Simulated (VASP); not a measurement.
# CsGa2 (Fd-3m) in VASP: notebook, part 2 of 2

VASP 6.6.1.

## 3. Single point, PBE

This run uses another cell than the first one, of 29.83 Å³/atom.

Contents of INCAR:

```
SYSTEM = CsGa2
  ALGO = Fast
  EDIFF = 1E-7
  ENCUT = 520
  GGA = PE
  ISIF = 2
  ISMEAR = 0
  LASPH = .True.
  LCHARG = .False.
  LREAL = .False.
  LWAVE = .False.
  NBANDS = 44
  NELM = 80
  PREC = Accurate
  SIGMA = 0.1
```

Contents of KPOINTS:

```
k-points
0
Gamma
  8 8 8
  0 0 0
```

Contents of POSCAR:

```
CsGa2
1.0
    0.0000000000      4.4729844814      4.4729844814
    4.4729844814      0.0000000000      4.4729844814
    4.4729844814      4.4729844814      0.0000000000
Cs Ga
2 4
Direct
    0.0000000000      0.0000000000      0.0000000000
    0.2500000000      0.2500000000      0.2500000000
    0.6250000000      0.6250000000      0.6250000000
    0.1250000000      0.6250000000      0.6250000000
    0.6250000000      0.6250000000      0.1250000000
    0.6250000000      0.1250000000      0.6250000000
```

Potentials or basis: VASP PAW PBE potentials, release 64 (Cs_sv, Ga_d).

On the command line:

```
> cat potpaw_PBE.64/Cs_sv/POTCAR potpaw_PBE.64/Ga_d/POTCAR > POTCAR
> mpirun -np 1 vasp_std > vasp.out
```

OUTCAR:

```text
SYSTEM = CsGa2
   EDIFF = 1E-7
   ENCUT = 520
   GGA = PE
   ISIF = 2
   ISMEAR = 0
   LASPH = .True.
   LREAL = .False.
   NELM = 80
   PREC = Accurate

 ion  position               nearest neighbor table
   1  0.000  0.000  0.000-
   2  0.250  0.250  0.250-
   3  0.625  0.625  0.625-
   4  0.125  0.625  0.625-
   5  0.625  0.625  0.125-
   6  0.625  0.125  0.625-

  LATTYP: Found a face centered cubic cell.
 ALAT       =     8.9459689628

  Lattice vectors:

 A1 = (   0.0000000000,   4.4729844814,   4.4729844814)
 A2 = (   4.4729844814,   0.0000000000,   4.4729844814)
 A3 = (   4.4729844814,   4.4729844814,   0.0000000000)

Analysis of symmetry for initial positions (statically):
=====================================================================
 Subroutine PRICEL returns:
 Original cell was already a primitive cell.

 Routine SETGRP: Setting up the symmetry group for a
 face centered cubic supercell.

 Subroutine GETGRP returns: Found 48 space group operations
 (whereof 24 operations were pure point group operations)
 out of a pool of 48 trial point group operations.

The static configuration has the point symmetry T_d .
 The point group associated with its full space group is O_h .

Analysis of symmetry for dynamics (positions and initial velocities):
=====================================================================
 Subroutine PRICEL returns:
 Original cell was already a primitive cell.

 Routine SETGRP: Setting up the symmetry group for a
 face centered cubic supercell.

 Subroutine GETGRP returns: Found 48 space group operations
 (whereof 24 operations were pure point group operations)
 out of a pool of 48 trial point group operations.

The dynamic configuration has the point symmetry T_d .
 The point group associated with its full space group is O_h .

 Subroutine INISYM returns: Found 48 space group operations
 (whereof 24 operations are pure point group operations),
 and found     1 'primitive' translations

----------------------------------------------------------------------------------------

                                     Primitive cell

  volume of cell :     178.9873

  direct lattice vectors                    reciprocal lattice vectors
     0.000000000  4.472984481  4.472984481    -0.111782190  0.111782190  0.111782190
     4.472984481  0.000000000  4.472984481     0.111782190 -0.111782190  0.111782190
     4.472984481  4.472984481  0.000000000     0.111782190  0.111782190 -0.111782190

  length of vectors
     6.325755318  6.325755318  6.325755318     0.193612432  0.193612432  0.193612432

  position of ions in fractional coordinates (direct lattice)
     0.000000000  0.000000000  0.000000000
     0.250000000  0.250000000  0.250000000
     0.625000000  0.625000000  0.625000000
     0.125000000  0.625000000  0.625000000
     0.625000000  0.625000000  0.125000000
     0.625000000  0.125000000  0.625000000

  ion indices of the primitive-cell ions
[... 27 lines left out ...]
     0.000000000  0.000000000  0.000000000

 Subroutine IBZKPT returns following result:
 ===========================================

 Found     29 irreducible k-points:

 Following reciprocal coordinates:
            Coordinates               Weight
  0.000000  0.000000  0.000000      1.000000
  0.125000  0.000000  0.000000      8.000000
  0.250000  0.000000  0.000000      8.000000
  0.375000  0.000000  0.000000      8.000000
  0.500000  0.000000  0.000000      4.000000
  0.125000  0.125000  0.000000      6.000000
[... 16 lines left out ...]
  0.500000  0.250000  0.125000     48.000000
 -0.375000  0.250000  0.125000     24.000000
 [... further k-points ...]
   k-points           NKPTS =     29   k-points in BZ     NKDIM =     29   number of bands    NBANDS=     44
   number of dos      NEDOS =    301   number of ions     NIONS =      6
   total plane-waves  NPLWV = 110592
   dimension x,y,z NGX =    48 NGY =   48 NGZ =   48
   dimension x,y,z NGXF=    96 NGYF=   96 NGZF=   96
   ions per type =               2   4
   NGX,Y,Z   is equivalent  to a cutoff of  12.61, 12.61, 12.61 a.u.
   NGXF,Y,Z  is equivalent  to a cutoff of  25.23, 25.23, 25.23 a.u.
 SYSTEM =  CsGa2
   PREC   = accura    normal or accurate (medium, high low for compatibility)
   ISTART =      0    job   : 0-new  1-cont  2-samecut
   ICHARG =      2    charge: 1-file 2-atom 10-const
   ISPIN  =      1    spin polarized calculation?
   LNONCOLLINEAR =      F non collinear calculations
   LSORBIT =      F    spin-orbit coupling
   LASPH  =      T    aspherical Exc in radial PAW
   ENCUT  =  520.0 eV  38.22 Ry    6.18 a.u.  11.76 11.76 11.76*2*pi/ulx,y,z
   NELM   =     80;   NELMIN=  2; NELMDL= -5     # of ELM steps
   EDIFF  = 0.1E-06   stopping-criterion for ELM
   LREAL  =      F    real-space projection
   EDIFFG = 0.1E-05   stopping-criterion for IOM
   NSW    =      0    number of steps for IOM
   IBRION =     -1    ionic relax: 0-MD 1-quasi-New 2-CG
   NFREE  =      0    steps in history (QN), initial steepest desc. (CG)
   ISIF   =      2    stress and relaxation
   ISYM   =      2    0-nonsym 1-usesym 2-fastsym
   POTIM  = 0.5000    time-step for ionic-motion
   TEBEG  =    0.0;   TEEND  =   0.0 temperature during run
   PSTRESS=    0.0 pullay stress
   NELECT =      70.0000    total number of electrons
   NUPDOWN=      -1.0000    fix difference up-down
   EMIN   =  10.00;   EMAX   =-10.00  energy-range for DOS
   EFERMI =   0.00;   METHOD = LEGACY
   ISMEAR =     0;   SIGMA  =   0.10  broadening in eV -4-tet -1-fermi 0-gaus
   EFERMI_NEDOS =   21; number of points for ismear=-14 and -15
   IALGO  =     68    algorithm
   IMIX   =      4    mixing-type and parameters
     AMIX     =   0.40;   BMIX     =  1.00
     AMIX_MAG =   1.60;   BMIX_MAG =  1.00
  volume/ion in A,a.u.               =      29.83       201.31
  Fermi-wavevector in a.u.,A,eV,Ry     =   1.197200  2.262380 19.501072  1.433288
  Thomas-Fermi vector in A             =   2.333121
   LORBIT       =      0    0 simple, 1 ext, 2 COOP (PROOUT), +10 PAW based schemes
   GGA     = PE    functional components
   LHFCALC =     F    Hartree Fock is set to
   AEXX    =    0.0000 exact exchange contribution
   IVDW    =     0    specifies the selected vdW correction
   LEPSILON=     F    determine dielectric tensor
   LRPA    =     F    only Hartree local field effects (RPA)
 non-spin polarized calculation
 RMM-DIIS sequential band-by-band and
 Gauss-broadening in eV      SIGMA  =   0.10
  energy-cutoff  :      520.00
  volume of cell :      178.99
 maximum number of plane-waves:      4909
   NGX = 23   NGY = 23   NGZ = 23

 number of electron      70.0000050 magnetization

 Free energy of the ion-electron system (eV)
  ---------------------------------------------------
  ext. energy  EPLUGINS =         0.00000000
  ---------------------------------------------------
  free energy    TOTEN  =       -12.55944546 eV

  energy without entropy =      -12.53178025  energy(sigma->0) =      -12.54561285

 E-fermi :   3.2996     XC(G=0):  -9.3477

 val. band max:        3.2978826721   @ k =  -0.3750   0.2500   0.0000
 cond. band min:       3.3095834993   @ k =   0.3750   0.2500   0.0000
 fundamental gap:      0.0117008272
 Fermi energy:         3.2996045782

 k-point     1 :       0.0000    0.0000    0.0000
  band No.  band energies     occupation
      1     -18.9510      2.00000
      2     -18.6704      2.00000
      3     -11.4095      2.00000
      4     -11.3891      2.00000
      5     -11.3891      2.00000
      6     -11.3805      2.00000
[... 1117 lines left out ...]
     43       7.7561      0.00000
     44       7.8264      0.00000

 [... further k-points ...]

------------------------ aborting loop because EDIFF is reached ----------------------------------------

  FORCE on cell =-STRESS in cart. coord.  units (eV):
  Direction    XX          YY          ZZ          XY          YZ          ZX
  --------------------------------------------------------------------------------------
  -------------------------------------------------------------------------------------
  Total        0.0788226      0.0788226      0.0788226      0.0000000      0.0000000     -0.0000000
  in kB        0.7055683      0.7055683      0.7055683      0.0000000      0.0000000     -0.0000000
  external PRESSURE =       0.7055683 kB  Pullay stress =       0.0000000 kB

 VOLUME and BASIS-vectors are now :
 -----------------------------------------------------------------------------
  energy-cutoff  :      520.00
  volume of cell :      178.99
      direct lattice vectors                 reciprocal lattice vectors
     0.000000000  4.472984481  4.472984481    -0.111782190  0.111782190  0.111782190
     4.472984481  0.000000000  4.472984481     0.111782190 -0.111782190  0.111782190
     4.472984481  4.472984481  0.000000000     0.111782190  0.111782190 -0.111782190

 POSITION                                       TOTAL-FORCE (eV/Angst)
 -----------------------------------------------------------------------------------
      0.00000      0.00000      0.00000         0.000000      0.000000      0.000000
      2.23649      2.23649      2.23649        -0.000000     -0.000000     -0.000000
      5.59123      5.59123      5.59123         0.000000      0.000000      0.000000
      5.59123      3.35474      3.35474         0.000000      0.000000      0.000000
      3.35474      3.35474      5.59123         0.000000      0.000000      0.000000
      3.35474      5.59123      3.35474         0.000000      0.000000      0.000000
 -----------------------------------------------------------------------------------
    total drift:                                0.000000      0.000000      0.000000

  FREE ENERGIE OF THE ION-ELECTRON SYSTEM (eV)
  ---------------------------------------------------
  free  energy   TOTEN  =       -12.5594454552 eV

  energy  without entropy=      -12.5317802462  energy(sigma->0) =      -12.54561285
```

Run time: 6.2 min. Hardware: 1 thread of Oxide Virtual Turin-like, shared host; peak memory 0.39 GiB.

Results:

```yaml
Free_energy: -12.5594 eV
Pressure: 0.1 GPa
Band_gap_on_the_k_mesh: zero (bands 35 and 36 overlap by 1.85 eV)
```

Caveat: spin-orbit coupling is left out, which moves the levels of the heavy elements.

## 4. Single point, PBE

This run uses another cell than the first one, of 29.83 Å³/atom.

Contents of INCAR:

```
  ALGO = Fast
  EDIFF = 1E-6
  ENCUT = 520
  GGA = PE
  ISIF = 2
  ISMEAR = 0
  LASPH = True
  LCHARG = False
  LREAL = False
  LWAVE = False
  NBANDS = 44
  NELM = 60
  PREC = Accurate
  SIGMA = 0.1
```

Contents of KPOINTS:

```
k-points
0
Gamma
  8 8 8
```

POSCAR is that of step 3.

On the command line:

```
> cat potpaw_PBE.64/Cs_sv/POTCAR potpaw_PBE.64/Ga_d/POTCAR > POTCAR
> mpirun -np 1 vasp_std > vasp.out
```

Run time: 5.5 min. Hardware: 1 thread of Oxide Virtual Turin-like, shared host; peak memory 0.38 GiB.

It converged, with:

| Property | Result |
| --- | --- |
| Free energy | -12.5594 eV |
| Pressure | 0.1 GPa |
| Band gap on the k mesh | zero (bands 35 and 36 overlap by 1.85 eV) |

Levels at points of the mesh, in eV from the Fermi level:
```
           k point  band 31  band 32  band 33  band 34  band 35  band 36  band 37  band 38  band 39  band 40
(0.00, 0.00, 0.00)    -3.76    -3.76    -2.46    -0.71    -0.71    -0.66    -0.66    -0.66     3.64     4.83
(0.50, 0.00, 0.00)    -4.06    -4.06    -1.57    -0.27    -0.27     1.64     1.64     1.84     1.84     2.34
(0.50, 0.50, 0.00)    -3.83    -3.83    -1.09    -1.09     1.19     1.19     1.88     1.88     2.03     2.03
```

Caveat: spin-orbit coupling is left out, which moves the levels of the heavy elements.

The gap in the log of VASP goes by the Fermi energy; the results here count the filled bands.